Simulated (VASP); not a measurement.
Here is a VASP 6.6.1 calculation.

File INCAR:

```
PREC = Accurate ; ENCUT = 600
EDIFF = 1E-6 ; ISMEAR = -1
SIGMA = 0.05 ; LREAL = F
LASPH = T ; NELM = 120
ALGO = Normal ; ISIF = 2
LWAVE = F ; LCHARG = F
GGA = PE ; NBANDS = 17
GGA_COMPAT = F
```

The input KPOINTS:

```
regular mesh
0
Gamma
  9 9 7
```

Contents of POSCAR:

```
GaF
1.0
    2.9442901667      0.0000000000      0.0000000000
    0.0000000000      2.9442901667      0.0000000000
    0.0000000000      0.0000000000      3.9929372799
Ga F
1 1
Direct
    0.0000000000      0.0000000000      0.0000000000
    0.5000000000      0.5000000000      0.5000000000
```

Potentials or basis: VASP PAW PBE potentials, release 64 (Ga_d, F).

Command:

```console
$ cat potpaw_PBE.64/Ga_d/POTCAR potpaw_PBE.64/F/POTCAR > POTCAR
$ mpirun -np 1 vasp_std > vasp.out
```

(1) Predict the band gap on the k mesh.

(2) Predict the pressure.

## Answers

(1) 0.54 eV (least direct gap 1.51 eV).

(2) -5.5 GPa.

Caveat: the cell stands under tension; an odd mesh through Γ misses points on the zone boundary, where band edges can lie.

The PBE single point behind this (2 atoms in its input) needed 39 s of wall time on one MPI rank of Intel Xeon 8259CL. The host was shared, so the time is rough.
